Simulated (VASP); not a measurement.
# TiB (P6_3/mmc) in VASP: further runs

TiB is run at these levels: PBE; tasks: single point, relaxation of cell and atoms.

Everything below comes from runs of VASP 6.6.1. Logs are shortened: lines on timing, memory, paths and dates and some standing lists are left out, and cuts for length are marked.

### Step 1. The cell of the first run

Symmetry: P6_3/mmc, No. 194, hexagonal system. The conventional cell has a = 3.100 Å, b = 3.100 Å, c = 5.900 Å, α = 90.00°, β = 90.00°, γ = 120.00°. Ti (site symmetry -3m) has 6 B at 2.32 Å and 8 Ti at 2.95 to 3.10 Å within 3.1 Å. B (site symmetry -6m2) has 6 Ti at 2.32 Å and 6 B at 3.10 Å within 3.1 Å.

### Step 2. Single point, PBE

The input, INCAR:

```
SYSTEM = TiB
PREC = Accurate ; ENCUT = 500
EDIFF = 1E-6 ; ISMEAR = -1
SIGMA = 0.05 ; LREAL = .FALSE.
LASPH = .TRUE. ; NELM = 120
ALGO = Normal ; ISIF = 2
LWAVE = .FALSE. ; LCHARG = .FALSE.
GGA = PE ; NBANDS = 23
GGA_COMPAT = .FALSE.
```

The input, KPOINTS:

```
regular mesh
0
G
  8 8 5
  0 0 0
```

The input, POSCAR:

```
TiB
1.0
    3.0999132270      0.0000000000      0.0000000000
   -1.5499566135      2.6846036041      0.0000000000
    0.0000000000      0.0000000000      5.8995303073
Ti B
2 2
Direct
    0.0000000000      0.0000000000      0.0000000000
    0.0000000000      0.0000000000      0.5000000000
    0.3333333333      0.6666666667      0.2500000000
    0.6666666667      0.3333333333      0.7500000000
```

Potentials or basis: VASP PAW PBE potentials, release 64 (Ti_sv, B).

Started as:

```
cat potpaw_PBE.64/Ti_sv/POTCAR potpaw_PBE.64/B/POTCAR > POTCAR
mpirun -np 1 vasp_std > vasp.out
```

OUTCAR:

```text
SYSTEM = TiB
   PREC = Accurate
   ENCUT = 500
   EDIFF = 1E-6
   ISMEAR = -1
   LREAL = .FALSE.
   LASPH = .TRUE.
   NELM = 120
   ISIF = 2
   GGA = PE

 ion  position               nearest neighbor table
   1  0.000  0.000  0.000-   3 2.32   4 2.32   3 2.32   4 2.32   4 2.32   3 2.32
   2  0.000  0.000  0.500-   3 2.32   4 2.32   3 2.32   4 2.32   4 2.32   3 2.32
   3  0.333  0.667  0.250-   1 2.32   2 2.32   1 2.32   2 2.32   1 2.32   2 2.32
   4  0.667  0.333  0.750-   1 2.32   2 2.32   1 2.32   2 2.32   1 2.32   2 2.32

  LATTYP: Found a hexagonal cell.
 ALAT       =     3.0999132270
 C/A-ratio  =     1.9031275637

  Lattice vectors:

 A1 = (   3.0999132270,   0.0000000000,   0.0000000000)
 A2 = (  -1.5499566135,   2.6846036041,   0.0000000000)
 A3 = (   0.0000000000,   0.0000000000,   5.8995303073)

Analysis of symmetry for initial positions (statically):
=====================================================================
 Subroutine PRICEL returns:
 Original cell was already a primitive cell.

 Routine SETGRP: Setting up the symmetry group for a
 hexagonal supercell.

 Subroutine GETGRP returns: Found 24 space group operations
 (whereof 12 operations were pure point group operations)
 out of a pool of 24 trial point group operations.

The static configuration has the point symmetry D_3d.
 The point group associated with its full space group is D_6h.

Analysis of symmetry for dynamics (positions and initial velocities):
=====================================================================
 Subroutine PRICEL returns:
 Original cell was already a primitive cell.

 Routine SETGRP: Setting up the symmetry group for a
 hexagonal supercell.

 Subroutine GETGRP returns: Found 24 space group operations
 (whereof 12 operations were pure point group operations)
 out of a pool of 24 trial point group operations.

The dynamic configuration has the point symmetry D_3d.
 The point group associated with its full space group is D_6h.

 Subroutine INISYM returns: Found 24 space group operations
 (whereof 12 operations are pure point group operations),
 and found     1 'primitive' translations

----------------------------------------------------------------------------------------

                                     Primitive cell

  volume of cell :      49.0961

  direct lattice vectors                    reciprocal lattice vectors
     3.099913227  0.000000000  0.000000000     0.322589675  0.186247236  0.000000000
    -1.549956614  2.684603604  0.000000000     0.000000000  0.372494471  0.000000000
     0.000000000  0.000000000  5.899530307     0.000000000  0.000000000  0.169505020

  length of vectors
     3.099913227  3.099913227  5.899530307     0.372494471  0.372494471  0.169505020

  position of ions in fractional coordinates (direct lattice)
     0.000000000  0.000000000  0.000000000
     0.000000000  0.000000000  0.500000000
     0.333333333  0.666666667  0.250000000
     0.666666667  0.333333333  0.750000000

  ion indices of the primitive-cell ions
   primitive index   ion index
                 1           1
                 2           2
                 3           3
                 4           4

----------------------------------------------------------------------------------------

 KPOINTS: regular mesh

Automatic generation of k-mesh.
 Grid dimensions read from file:
 generate k-points for:    8    8    5

 Generating k-lattice:

  Cartesian coordinates                     Fractional coordinates (reciprocal lattice)
     0.040323709  0.023280904  0.000000000     0.125000000  0.000000000  0.000000000
     0.000000000  0.046561809  0.000000000     0.000000000  0.125000000  0.000000000
     0.000000000  0.000000000  0.033901004     0.000000000  0.000000000  0.200000000

  Length of vectors
     0.046561809  0.046561809  0.033901004

  Shift w.r.t. Gamma in fractional coordinates (k-lattice)
     0.000000000  0.000000000  0.000000000

 Subroutine IBZKPT returns following result:
 ===========================================

 Found     30 irreducible k-points:

 Following reciprocal coordinates:
            Coordinates               Weight
  0.000000  0.000000  0.000000      1.000000
  0.125000  0.000000  0.000000      6.000000
  0.250000  0.000000  0.000000      6.000000
  0.375000  0.000000  0.000000      6.000000
  0.500000  0.000000  0.000000      3.000000
  0.125000  0.125000  0.000000      6.000000
[... 16 lines left out ...]
  0.250000  0.000000  0.400000     12.000000
  0.375000  0.000000  0.400000     12.000000
 [... further k-points ...]
   k-points           NKPTS =     30   k-points in BZ     NKDIM =     30   number of bands    NBANDS=     23
   number of dos      NEDOS =    301   number of ions     NIONS =      4
   total plane-waves  NPLWV =  27648
   dimension x,y,z NGX =    24 NGY =   24 NGZ =   48
   dimension x,y,z NGXF=    48 NGYF=   48 NGZF=   96
   ions per type =               2   2
   NGX,Y,Z   is equivalent  to a cutoff of  12.87, 12.87, 13.53 a.u.
   NGXF,Y,Z  is equivalent  to a cutoff of  25.74, 25.74, 27.05 a.u.
 SYSTEM =  TiB
   PREC   = accura    normal or accurate (medium, high low for compatibility)
   ISTART =      0    job   : 0-new  1-cont  2-samecut
   ICHARG =      2    charge: 1-file 2-atom 10-const
   ISPIN  =      1    spin polarized calculation?
   LNONCOLLINEAR =      F non collinear calculations
   LSORBIT =      F    spin-orbit coupling
   LASPH  =      T    aspherical Exc in radial PAW
   ENCUT  =  500.0 eV  36.75 Ry    6.06 a.u.   5.65  5.65 10.76*2*pi/ulx,y,z
   NELM   =    120;   NELMIN=  2; NELMDL= -5     # of ELM steps
   EDIFF  = 0.1E-05   stopping-criterion for ELM
   LREAL  =      F    real-space projection
   EDIFFG = 0.1E-04   stopping-criterion for IOM
   NSW    =      0    number of steps for IOM
   IBRION =     -1    ionic relax: 0-MD 1-quasi-New 2-CG
   NFREE  =      0    steps in history (QN), initial steepest desc. (CG)
   ISIF   =      2    stress and relaxation
   ISYM   =      2    0-nonsym 1-usesym 2-fastsym
   POTIM  = 0.5000    time-step for ionic-motion
   TEBEG  =    0.0;   TEEND  =   0.0 temperature during run
   PSTRESS=    0.0 pullay stress
   NELECT =      30.0000    total number of electrons
   NUPDOWN=      -1.0000    fix difference up-down
   EMIN   =  10.00;   EMAX   =-10.00  energy-range for DOS
   EFERMI =   0.00;   METHOD = LEGACY
   ISMEAR =    -1;   SIGMA  =   0.05  broadening in eV -4-tet -1-fermi 0-gaus
   EFERMI_NEDOS =   21; number of points for ismear=-14 and -15
   IALGO  =     38    algorithm
   IMIX   =      4    mixing-type and parameters
     AMIX     =   0.40;   BMIX     =  1.00
     AMIX_MAG =   1.60;   BMIX_MAG =  1.00
  volume/ion in A,a.u.               =      12.27        82.83
  Fermi-wavevector in a.u.,A,eV,Ry     =   1.389205  2.625216 26.257738  1.929889
  Thomas-Fermi vector in A             =   2.513258
   LORBIT       =      0    0 simple, 1 ext, 2 COOP (PROOUT), +10 PAW based schemes
   GGA     = PE    functional components
   LHFCALC =     F    Hartree Fock is set to
   AEXX    =    0.0000 exact exchange contribution
   IVDW    =     0    specifies the selected vdW correction
   LEPSILON=     F    determine dielectric tensor
   LRPA    =     F    only Hartree local field effects (RPA)
 non-spin polarized calculation
  energy-cutoff  :      500.00
  volume of cell :       49.10
 maximum number of plane-waves:      1262
 NGX is ok and might be reduce to    24
   NGX = 11   NGY = 11   NGZ = 21

 number of electron      29.9999997 magnetization

 Free energy of the ion-electron system (eV)
  ---------------------------------------------------
  ext. energy  EPLUGINS =         0.00000000
  ---------------------------------------------------
  free energy    TOTEN  =       -28.89364411 eV

  energy without entropy =      -28.86778471  energy(sigma->0) =      -28.88071441

 E-fermi :   6.9060     XC(G=0): -11.6474

 val. band max:        6.9058764704   @ k =   0.5000   0.0000   0.0000
 cond. band min:       6.9163152519   @ k =   0.3750   0.0000   0.4000
 fundamental gap:      0.0104387815
 Fermi energy:         6.9059641391

 k-point     1 :       0.0000    0.0000    0.0000
  band No.  band energies     occupation
      1     -49.3006      2.00000
      2     -49.2640      2.00000
      3     -25.6604      2.00000
      4     -25.4343      2.00000
      5     -25.4343      2.00000
      6     -25.4017      2.00000
[... 15 lines left out ...]
     22      11.2216      0.00000
     23      11.6654      0.00000

 k-point     2 :       0.1250    0.0000    0.0000
  band No.  band energies     occupation
      1     -49.2948      2.00000
      2     -49.2583      2.00000
      3     -25.6512      2.00000
      4     -25.4802      2.00000
      5     -25.4450      2.00000
      6     -25.4446      2.00000
[... 15 lines left out ...]
     22      11.5202      0.00000
     23      11.5247      0.00000

 k-point     3 :       0.2500    0.0000    0.0000
  band No.  band energies     occupation
      1     -49.2808      2.00000
      2     -49.2448      2.00000
      3     -25.6288      2.00000
      4     -25.5894      2.00000
      5     -25.5473      2.00000
      6     -25.4705      2.00000
[... 15 lines left out ...]
     22      11.3487      0.00000
     23      11.7649      0.00000
[... 495 lines left out ...]
 k-point    23 :       0.2500    0.0000    0.4000
  band No.  band energies     occupation
      1     -49.2684      2.00000
      2     -49.2573      2.00000
      3     -25.5752      2.00000
      4     -25.5627      2.00000
      5     -25.5125      2.00000
      6     -25.4583      2.00000
[... 15 lines left out ...]
     22      11.3744      0.00000
     23      13.1982      0.00000

 k-point    24 :       0.3750    0.0000    0.4000
  band No.  band energies     occupation
      1     -49.2545      2.00000
      2     -49.2435      2.00000
      3     -25.6804      2.00000
      4     -25.6655      2.00000
      5     -25.4933      2.00000
      6     -25.4831      2.00000
[... 15 lines left out ...]
     22      11.2376      0.00000
     23      12.6968      0.00000

 [... further k-points ...]

------------------------ aborting loop because EDIFF is reached ----------------------------------------

  FORCE on cell =-STRESS in cart. coord.  units (eV):
  Direction    XX          YY          ZZ          XY          YZ          ZX
  --------------------------------------------------------------------------------------
  -------------------------------------------------------------------------------------
  Total       -0.0102549     -0.0102549     -0.0026645      0.0000000     -0.0000000      0.0000000
  in kB       -0.3346544     -0.3346544     -0.0869503      0.0000000     -0.0000000      0.0000000
  external PRESSURE =      -0.2520864 kB  Pullay stress =       0.0000000 kB

 VOLUME and BASIS-vectors are now :
 -----------------------------------------------------------------------------
  energy-cutoff  :      500.00
  volume of cell :       49.10
      direct lattice vectors                 reciprocal lattice vectors
     3.099913227  0.000000000  0.000000000     0.322589675  0.186247236  0.000000000
    -1.549956614  2.684603604  0.000000000     0.000000000  0.372494471  0.000000000
     0.000000000  0.000000000  5.899530307     0.000000000  0.000000000  0.169505020

 POSITION                                       TOTAL-FORCE (eV/Angst)
 -----------------------------------------------------------------------------------
      0.00000      0.00000      0.00000         0.000000      0.000000     -0.000000
      0.00000      0.00000      2.94977         0.000000      0.000000     -0.000000
     -0.00000      1.78974      1.47488         0.000000      0.000000     -0.000000
      1.54996      0.89487      4.42465        -0.000000     -0.000000      0.000000
 -----------------------------------------------------------------------------------
    total drift:                               -0.000000      0.000000      0.000000

  FREE ENERGIE OF THE ION-ELECTRON SYSTEM (eV)
  ---------------------------------------------------
  free  energy   TOTEN  =       -28.8936441062 eV

  energy  without entropy=      -28.8677847118  energy(sigma->0) =      -28.88071441
```

Run time: 33 s. Hardware: 1 thread of Intel Xeon 8481C, shared host; peak memory 0.18 GiB.

What came out:

```yaml
Free_energy: -28.8936 eV
Pressure: 0.0 GPa
Band_gap_on_the_k_mesh: zero (bands 15 and 16 overlap by 2.12 eV)
```

Levels at points of the mesh, in eV from the Fermi level:
```tsv
k point	band 13	band 14	band 15	band 16	band 17	band 18
(0.00, 0.00, 0.00)	-0.38	-0.38	1.47	1.47	1.75	1.75
(0.50, 0.00, 0.00)	-1.19	-0.71	-0.35	0.00	1.25	2.66
```

(Continued in part 2 of 2.)
